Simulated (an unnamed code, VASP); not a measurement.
**HfPdSe4: VASP beside the unnamed code**

```
Hf Pd Se
1.0
     3.76209    0.00000    0.00000
    -1.88105    3.25807    0.00000
     0.00000    0.00000   13.11391
Hf Pd Se
1 1 4
Direct
  0.00000 0.00000 0.00000
  0.00000 0.00000 0.50000
  0.66667 0.33333 0.87941
  0.66667 0.33333 0.40172
  0.33333 0.66667 0.59828
  0.33333 0.66667 0.12059
```

Change from the starting cell: species swapped into the TaTiTe4 type (P-3m1, No. 164).

Alike in both runs: functional PBE; k mesh 6 × 6 × 2; occupations gaussian, width 0.1 eV; no spin polarisation.

The unnamed code relaxed the structure, and its values are those at the end. VASP's run is a single point on that final structure, the one shown.

|  | VASP | unnamed code |
| --- | --- | --- |
| version | VASP 6.6.1 | unnamed code |
| potentials or method | VASP PAW PBE potentials, release 64 (Hf_pv, Pd, Se) | scalar-relativistic, plane waves, PAW |
| plane-wave cutoff (eV) | 520 | 420 |
| valence electrons in the cell | 44 | 108 |

|  | VASP | unnamed code | unnamed code less VASP |
| --- | --- | --- | --- |
| gap on the k mesh at the Fermi level (eV) | 0.53 | 0.53 | +0.004 |
| least direct gap on the mesh (eV) | 0.97 | 0.98 | +0.008 |
| pressure (GPa) | -0.1 | 0.1 | +0.15 |
| rms of the force components (eV/Å) | 0.024 | 0.013 | -0.0111 |

With one functional, cell and mesh, what is left measures potentials, basis and numerics. VASP's potentials hold 44 valence electrons a cell and the unnamed code's 108, so a difference there can come from the potentials and not from the codes.

Neither program's run includes spin-orbit coupling.

Time and hardware:

|  | VASP | unnamed code |
| --- | --- | --- |
| wall time | not given | 23 s |
| run on | 1 core | 1 thread |
| processor | Intel Xeon 6975P-C (Granite Rapids) | AMD EPYC 9R45 (Zen 5) |
| launch command | `mpirun -np 1 vasp_std > vasp.out` | `dft run input.yaml --threads 1 --pin off --max-ram 2560MiB --backend cpu --events-out ev --progress --plain --runs-dir out` |

Each run was timed once on a shared host, so it is rough. The unnamed code's time covers its whole relaxation, of 5 steps. The unnamed code was a development build.
